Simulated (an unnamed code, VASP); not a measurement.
# SiN in VASP and in the unnamed code

```
Si N
1.0
    -0.08406    3.01372    0.63523
     0.97690    0.69680    4.29227
     7.48589   -0.16449    1.77080
Si N
4 4
Direct
  0.41046 0.17912 0.95522
  0.41046 0.17912 0.45522
  0.08954 0.82088 0.29478
  0.08954 0.82088 0.79478
  0.03796 0.92401 0.51900
  0.03796 0.92401 0.01900
  0.46204 0.07599 0.23100
  0.46204 0.07599 0.73100
```

Change from the starting cell: litharge type (P4/nmm, No. 129); cell x2, atoms moved at random (sigma 0.15 Å) and cell strained at random (1.5 %), then relaxed without symmetry.

Alike in both runs: functional PBE; k mesh 6 × 6 × 4; occupations gaussian, width 0.1 eV; no spin polarisation.

The unnamed code relaxed the structure, and its values are those at the end. VASP's run is a single point on that final structure, the one shown.

|  | VASP | unnamed code |
| --- | --- | --- |
| version | VASP 6.6.1 | unnamed code |
| potentials or method | VASP PAW PBE potentials, release 64 (Si, N), cutoff 520 eV | scalar-relativistic, plane waves, PAW |
| valence electrons in the cell | 36 | 36 |

|  | VASP | unnamed code | unnamed code less VASP |
| --- | --- | --- | --- |
| gap on the k mesh at the Fermi level (eV) | 2.03 | 2.03 | +0.001 |
| least direct gap on the mesh (eV) | 2.49 | 2.49 | +0.003 |
| pressure (GPa) | -0.1 | 0.0 | +0.10 |
| rms of the force components (eV/Å) | 0.005 | 0.000 | -0.0048 |

Run times:

|  | VASP | unnamed code |
| --- | --- | --- |
| wall time | not given | 195 s |
| run on | 1 core | 1 thread |
| processor | Intel Xeon Platinum 8259CL (Skylake/Cascade Lake) | Intel Xeon 6975P-C (Granite Rapids) |
| launch command | `mpirun -np 1 vasp_std > vasp.out` | `dft run input.yaml --threads 1 --pin off --max-ram 2560MiB --backend cpu --events-out ev --progress --plain --runs-dir out` |

Each run was timed once on a shared host, so it is rough. The unnamed code's time covers its whole relaxation, of 21 steps. The unnamed code was a development build. These times show the scale of the cost.
